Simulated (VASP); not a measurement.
# ZrCd2Si2 (P1) in VASP: single point with r2SCAN

Aim: the single point of ZrCd2Si2 with r2SCAN.

All numbers are computed with VASP 6.6.1; they aren't measurements. Logs are shortened: lines on timing, memory, paths and dates and some standing lists are left out, and cuts for length are marked.

## Step 1: The cell of the first run

The typed cell holds 5 atoms: a = 4.143 Å, b = 4.056 Å, c = 6.028 Å, α = 72.35°, β = 71.16°, γ = 91.52°.

## Step 2: Single point, r2SCAN

Contents of POSCAR:

```
ZrCd2Si2
1.0
   -0.0543973900      4.1427759200      0.0279117600
    4.0551333300     -0.0543973900      0.0554879600
    1.9279692200      2.0077715300     -5.3467616000
Zr Si Cd
1 2 2
Direct
    0.0252980000      0.0234540000      0.0053000000
    0.3957060000      0.4104770000      0.2288170000
    0.6246500000      0.5458450000      0.7789970000
    0.7536980000      0.2409600000      0.4755160000
    0.1454570000      0.8273260000      0.4753040000
```

Contents of INCAR.step1:

```
SYSTEM = ZrCd2Si2
PREC     = Accurate       ! precision mode
ENCUT    = 550            ! plane-wave cutoff, eV
ISMEAR   = -1             ! smearing method
SIGMA    = 0.1            ! smearing width, eV
LREAL    = .FALSE.        ! projectors in reciprocal space
LASPH    = .TRUE.         ! aspherical terms in the spheres
NELM     = 120            ! most SCF steps
NBANDS   = 30             ! bands
GGA      = PE             ! functional
ALGO     = Normal         ! electronic algorithm
EDIFF    = 1E-5           ! SCF threshold, eV
LWAVE    = .TRUE.         ! write WAVECAR
LCHARG   = .FALSE.        ! write CHGCAR
GGA_COMPAT= .FALSE.
```

Contents of INCAR.step2:

```
SYSTEM = ZrCd2Si2
PREC     = Accurate       ! precision mode
ENCUT    = 550            ! plane-wave cutoff, eV
EDIFF    = 1E-6           ! SCF threshold, eV
ISMEAR   = -1             ! smearing method
SIGMA    = 0.1            ! smearing width, eV
LREAL    = .FALSE.        ! projectors in reciprocal space
LASPH    = .TRUE.         ! aspherical terms in the spheres
NELM     = 120            ! most SCF steps
ALGO     = Normal         ! electronic algorithm
ISIF     = 2              ! what is computed and relaxed
LWAVE    = .FALSE.        ! write WAVECAR
LCHARG   = .TRUE.         ! write CHGCAR
METAGGA  = R2SCAN         ! meta-GGA
LMIXTAU  = .TRUE.       
LELF     = .TRUE.         ! ELF
LVHAR    = .TRUE.       
NBANDS   = 30             ! bands
ISTART   = 1            
GGA_COMPAT= .FALSE.
```

Contents of KPOINTS:

```
Automatic mesh
0
Gamma
  5 5 4
  0.5 0 0
```

Potentials or basis: VASP PAW PBE potentials, release 64 (Zr_sv, Si, Cd).

Started as:

```sh
cat potpaw_PBE.64/Zr_sv/POTCAR potpaw_PBE.64/Si/POTCAR potpaw_PBE.64/Cd/POTCAR > POTCAR
cp INCAR.step1 INCAR
mpirun -np 1 vasp_std > vasp.out
cp INCAR.step2 INCAR
mpirun -np 1 vasp_std > vasp.out
```

OUTCAR:

```text
SYSTEM = ZrCd2Si2
   PREC = Accurate
   ENCUT = 550
   EDIFF = 1E-6
   ISMEAR = -1
   LREAL = .FALSE.
   LASPH = .TRUE.
   NELM = 120
   ISIF = 2
   METAGGA = R2SCAN
   ISTART = 1

 ion  position               nearest neighbor table
   1  0.025  0.023  0.005-   3 2.88   5 2.91   3 3.00   2 3.02   4 3.10   2 3.14   2 3.19   2 3.21
                             3 3.36   3 3.38   5 3.41   4 3.42   4 3.47   4 3.59   5 3.70   5 3.71
   2  0.396  0.410  0.229-   5 2.37   4 2.40   3 2.44   4 2.55   5 2.60   1 3.02   1 3.14   1 3.19
                             1 3.21
   3  0.625  0.546  0.779-   5 2.32   4 2.44   2 2.44   4 2.78   1 2.88   1 3.00   5 3.13   1 3.36
                             1 3.38
   4  0.754  0.241  0.476-   5 2.36   2 2.40   3 2.44   2 2.55   3 2.78   5 2.84   5 2.99   1 3.10
                             1 3.42   1 3.47   5 3.51   1 3.59
   5  0.145  0.827  0.475-   3 2.32   4 2.36   2 2.37   2 2.60   4 2.84   1 2.91   4 2.99   3 3.13
                             1 3.41   4 3.51   1 3.70   1 3.71

  LATTYP: Found a triclinic cell.
 ALAT       =     4.1432270594
 B/A-ratio  =     1.4177640559
 C/A-ratio  =     1.4900189432
 COS(alpha) =     0.0017876355
 COS(beta)  =     0.3385036945
 COS(gamma) =     0.7235954771

  Lattice vectors:

 A1 = (  -0.0543973900,   4.1427759200,   0.0279117600)
 A2 = (  -4.1095307200,   4.1971733100,  -0.0275762000)
 A3 = (   2.0727667200,   2.0806070000,   5.4301613200)

Analysis of symmetry for initial positions (statically):
=====================================================================
 Subroutine PRICEL returns:
 Original cell was already a primitive cell.

 Routine SETGRP: Setting up the symmetry group for a
 triclinic supercell.

 Subroutine GETGRP returns: Found  1 space group operations
 (whereof  1 operations were pure point group operations)
 out of a pool of  2 trial point group operations.

The static configuration has the point symmetry C_1 .

Analysis of symmetry for dynamics (positions and initial velocities):
=====================================================================
 Subroutine PRICEL returns:
 Original cell was already a primitive cell.

 Routine SETGRP: Setting up the symmetry group for a
 triclinic supercell.

 Subroutine GETGRP returns: Found  1 space group operations
 (whereof  1 operations were pure point group operations)
 out of a pool of  2 trial point group operations.

The dynamic configuration has the point symmetry C_1 .

 Subroutine INISYM returns: Found  1 space group operations
 (whereof  1 operations are pure point group operations),
 and found     1 'primitive' translations

----------------------------------------------------------------------------------------

                                     Primitive cell

  volume of cell :      90.4866

  direct lattice vectors                    reciprocal lattice vectors
    -0.054397390  4.142775920  0.027911760     0.001983087  0.240796052  0.091136808
     4.055133330 -0.054397390  0.055487960     0.245411824  0.002619580  0.089475836
     1.927969220  2.007771530 -5.346761600     0.002557203  0.001284216 -0.185624768

  length of vectors
     4.143227059  4.055877749  6.027940895     0.257473473  0.261227393  0.185646823

  position of ions in fractional coordinates (direct lattice)
     0.025298000  0.023454000  0.005300000
     0.395706000  0.410477000  0.228817000
     0.624650000  0.545845000  0.778997000
     0.753698000  0.240960000  0.475516000
     0.145457000  0.827326000  0.475304000

  ion indices of the primitive-cell ions
   primitive index   ion index
                 1           1
                 2           2
                 3           3
                 4           4
                 5           5

----------------------------------------------------------------------------------------

 KPOINTS: Automatic mesh

Automatic generation of k-mesh.
 Grid dimensions read from file:
 generate k-points for:    5    5    4

 Generating k-lattice:

  Cartesian coordinates                     Fractional coordinates (reciprocal lattice)
     0.000396617  0.048159210  0.018227362     0.200000000 -0.000000000  0.000000000
     0.049082365  0.000523916  0.017895167    -0.000000000  0.200000000  0.000000000
     0.000639301  0.000321054 -0.046406192     0.000000000  0.000000000  0.250000000

  Length of vectors
     0.051494695  0.052245479  0.046411706

  Shift w.r.t. Gamma in fractional coordinates (k-lattice)
     0.500000000  0.000000000  0.000000000

 Subroutine IBZKPT returns following result:
 ===========================================

 Found     51 irreducible k-points:

 Following reciprocal coordinates:
            Coordinates               Weight
  0.100000  0.000000  0.000000      2.000000
  0.300000  0.000000  0.000000      2.000000
  0.500000  0.000000  0.000000      1.000000
  0.100000  0.200000  0.000000      2.000000
  0.300000  0.200000  0.000000      2.000000
  0.500000  0.200000  0.000000      2.000000
[... 16 lines left out ...]
 -0.100000  0.200000  0.250000      2.000000
  0.100000  0.400000  0.250000      2.000000
 [... further k-points ...]
   k-points           NKPTS =     51   k-points in BZ     NKDIM =     51   number of bands    NBANDS=     30
   number of dos      NEDOS =    301   number of ions     NIONS =      5
   total plane-waves  NPLWV =  49152
   dimension x,y,z NGX =    32 NGY =   32 NGZ =   48
   dimension x,y,z NGXF=    64 NGYF=   64 NGZF=   96
   ions per type =               1   2   2
   NGX,Y,Z   is equivalent  to a cutoff of  12.84, 13.12, 13.24 a.u.
   NGXF,Y,Z  is equivalent  to a cutoff of  25.68, 26.23, 26.48 a.u.
 SYSTEM =  ZrCd2Si2
   PREC   = accura    normal or accurate (medium, high low for compatibility)
   ISTART =      1    job   : 0-new  1-cont  2-samecut
   ICHARG =      0    charge: 1-file 2-atom 10-const
   ISPIN  =      1    spin polarized calculation?
   LNONCOLLINEAR =      F non collinear calculations
   LSORBIT =      F    spin-orbit coupling
   LASPH  =      T    aspherical Exc in radial PAW
   ENCUT  =  550.0 eV  40.42 Ry    6.36 a.u.   7.92  7.76 11.53*2*pi/ulx,y,z
   NELM   =    120;   NELMIN=  2; NELMDL=  0     # of ELM steps
   EDIFF  = 0.1E-05   stopping-criterion for ELM
   LREAL  =      F    real-space projection
   EDIFFG = 0.1E-04   stopping-criterion for IOM
   NSW    =      0    number of steps for IOM
   IBRION =     -1    ionic relax: 0-MD 1-quasi-New 2-CG
   NFREE  =      0    steps in history (QN), initial steepest desc. (CG)
   ISIF   =      2    stress and relaxation
   ISYM   =      2    0-nonsym 1-usesym 2-fastsym
   POTIM  = 0.5000    time-step for ionic-motion
   TEBEG  =    0.0;   TEEND  =   0.0 temperature during run
   PSTRESS=    0.0 pullay stress
   NELECT =      44.0000    total number of electrons
   NUPDOWN=      -1.0000    fix difference up-down
   EMIN   =  10.00;   EMAX   =-10.00  energy-range for DOS
   EFERMI =   0.00;   METHOD = LEGACY
   ISMEAR =    -1;   SIGMA  =   0.10  broadening in eV -4-tet -1-fermi 0-gaus
   EFERMI_NEDOS =   21; number of points for ismear=-14 and -15
   IALGO  =     38    algorithm
   IMIX   =      4    mixing-type and parameters
     AMIX     =   0.40;   BMIX     =  1.00
     AMIX_MAG =   1.60;   BMIX_MAG =  1.00
  volume/ion in A,a.u.               =      18.10       122.13
  Fermi-wavevector in a.u.,A,eV,Ry     =   1.287353  2.432745 22.548635  1.657278
  Thomas-Fermi vector in A             =   2.419372
   LORBIT       =      0    0 simple, 1 ext, 2 COOP (PROOUT), +10 PAW based schemes
   METAGGA = R2SCAN    functional components
   LHFCALC =     F    Hartree Fock is set to
   AEXX    =    0.0000 exact exchange contribution
   IVDW    =     0    specifies the selected vdW correction
   LEPSILON=     F    determine dielectric tensor
   LRPA    =     F    only Hartree local field effects (RPA)
 non-spin polarized calculation
  energy-cutoff  :      550.00
  volume of cell :       90.49
 maximum number of plane-waves:      2664
   NGX = 15   NGY = 15   NGZ = 23

 number of electron      44.0000000 magnetization

 Free energy of the ion-electron system (eV)
  ---------------------------------------------------
  ext. energy  EPLUGINS =         0.00000000
  ---------------------------------------------------
  free energy    TOTEN  =       -77.37269940 eV

  energy without entropy =      -77.30082557  energy(sigma->0) =      -77.33676249

 E-fermi :   7.7804     XC(G=0): -12.0520

 val. band max:        7.7663943120   @ k =  -0.3000   0.4000  -0.0000
 cond. band min:       7.7889357527   @ k =   0.1000   0.2000   0.2500
 fundamental gap:      0.0225414408
 Fermi energy:         7.7803813368

 k-point     1 :       0.1000    0.0000    0.0000
  band No.  band energies     occupation
      1     -44.0045      2.00000
      2     -21.3543      2.00000
      3     -21.3496      2.00000
      4     -21.2956      2.00000
      5      -5.2646      2.00000
      6      -4.6406      2.00000
[... 22 lines left out ...]
     29      10.8688      0.00000
     30      13.3183      0.00000

 k-point     2 :       0.3000    0.0000    0.0000
  band No.  band energies     occupation
      1     -44.0036      2.00000
      2     -21.3777      2.00000
      3     -21.3488      2.00000
      4     -21.2939      2.00000
      5      -4.8268      2.00000
      6      -4.4740      2.00000
[... 22 lines left out ...]
     29      11.9964      0.00000
     30      12.6413      0.00000

 k-point     3 :       0.5000    0.0000    0.0000
  band No.  band energies     occupation
      1     -44.0030      2.00000
      2     -21.3931      2.00000
      3     -21.3475      2.00000
      4     -21.2925      2.00000
      5      -4.6107      2.00000
      6      -4.3043      2.00000
[... 22 lines left out ...]
     29      12.7429      0.00000
     30      13.0718      0.00000

 k-point     4 :       0.1000    0.2000    0.0000
  band No.  band energies     occupation
      1     -44.0038      2.00000
      2     -21.3569      2.00000
      3     -21.3517      2.00000
      4     -21.3061      2.00000
      5      -5.0249      2.00000
      6      -4.5291      2.00000
[... 22 lines left out ...]
     29      11.9970      0.00000
     30      12.5764      0.00000

 k-point     5 :       0.3000    0.2000    0.0000
  band No.  band energies     occupation
      1     -44.0028      2.00000
      2     -21.3753      2.00000
      3     -21.3545      2.00000
      4     -21.3047      2.00000
      5      -4.8254      2.00000
      6      -4.3506      2.00000
[... 22 lines left out ...]
     29      12.2297      0.00000
     30      12.9954      0.00000
[... 526 lines left out ...]
     29      12.2581      0.00000
     30      12.7671      0.00000

 k-point    22 :      -0.3000    0.2000    0.2500
  band No.  band energies     occupation
      1     -44.0028      2.00000
      2     -21.3755      2.00000
      3     -21.3550      2.00000
      4     -21.3040      2.00000
      5      -4.7055      2.00000
      6      -4.3715      2.00000
[... 22 lines left out ...]
     29      12.1076      0.00000
     30      12.3131      0.00000

 k-point    23 :      -0.1000    0.2000    0.2500
  band No.  band energies     occupation
      1     -44.0037      2.00000
      2     -21.3581      2.00000
      3     -21.3517      2.00000
      4     -21.3054      2.00000
      5      -5.0046      2.00000
      6      -4.4529      2.00000
[... 22 lines left out ...]
     29      11.6295      0.00000
     30      12.7451      0.00000

 k-point    24 :       0.1000    0.4000    0.2500
  band No.  band energies     occupation
      1     -44.0025      2.00000
      2     -21.3762      2.00000
      3     -21.3487      2.00000
      4     -21.3139      2.00000
      5      -4.7212      2.00000
      6      -4.3835      2.00000
[... 22 lines left out ...]
     29      11.9556      0.00000
     30      12.2583      0.00000

 [... further k-points ...]

------------------------ aborting loop because EDIFF is reached ----------------------------------------

  FORCE on cell =-STRESS in cart. coord.  units (eV):
  Direction    XX          YY          ZZ          XY          YZ          ZX
  --------------------------------------------------------------------------------------
  -------------------------------------------------------------------------------------
  Total       10.6509453     10.1583657     10.4155211     -3.0532727      1.3547354      1.0264742
  in kB      188.5882283    179.8664948    184.4197511    -54.0619886     23.9872755     18.1750027
  external PRESSURE =     184.2914914 kB  Pullay stress =       0.0000000 kB

 VOLUME and BASIS-vectors are now :
 -----------------------------------------------------------------------------
  energy-cutoff  :      550.00
  volume of cell :       90.49
      direct lattice vectors                 reciprocal lattice vectors
    -0.054397390  4.142775920  0.027911760     0.001983087  0.240796052  0.091136808
     4.055133330 -0.054397390  0.055487960     0.245411824  0.002619580  0.089475836
     1.927969220  2.007771530 -5.346761600     0.002557203  0.001284216 -0.185624768

 POSITION                                       TOTAL-FORCE (eV/Angst)
 -----------------------------------------------------------------------------------
      0.10395      0.11417     -0.02633        -0.235469     -0.137181      1.177461
      2.08417      2.07640     -1.18961         1.222759      0.170597      3.999871
      3.68138      4.12214     -4.11739         0.598086     -1.798417     -4.112778
      1.85291      4.06402     -2.50806         1.548236     -2.619126     -0.645338
      4.26338      1.51189     -2.49137        -3.133612      4.384126     -0.419216
 -----------------------------------------------------------------------------------
    total drift:                               -0.000076      0.000966     -0.000259

  FREE ENERGIE OF THE ION-ELECTRON SYSTEM (eV)
  ---------------------------------------------------
  free  energy   TOTEN  =       -77.3726994034 eV

  energy  without entropy=      -77.3008255666  energy(sigma->0) =      -77.33676249
```

Run time: 11 min. Hardware: 1 thread of Intel Xeon 8259CL, shared host; peak memory 0.32 GiB.

Results:

```yaml
Free_energy: -77.3727 eV
Pressure: 18.4 GPa
Largest_force: 5.405 eV/Å
Band_gap_on_the_k_mesh: zero (bands 22 and 23 overlap by 0.76 eV)
```

Forces on the atoms (eV/Å):
```
Zr  -0.235 -0.137  1.177
Si   1.223  0.171  4.000
Si   0.598 -1.798 -4.113
Cd   1.548 -2.619 -0.645
Cd  -3.134  4.384 -0.419
```

Caveat: the cell stands under pressure; the PAW data sets were made with another functional, which shifts forces and pressure a little.

The gap in the log of VASP goes by the Fermi energy; the results here count the filled bands.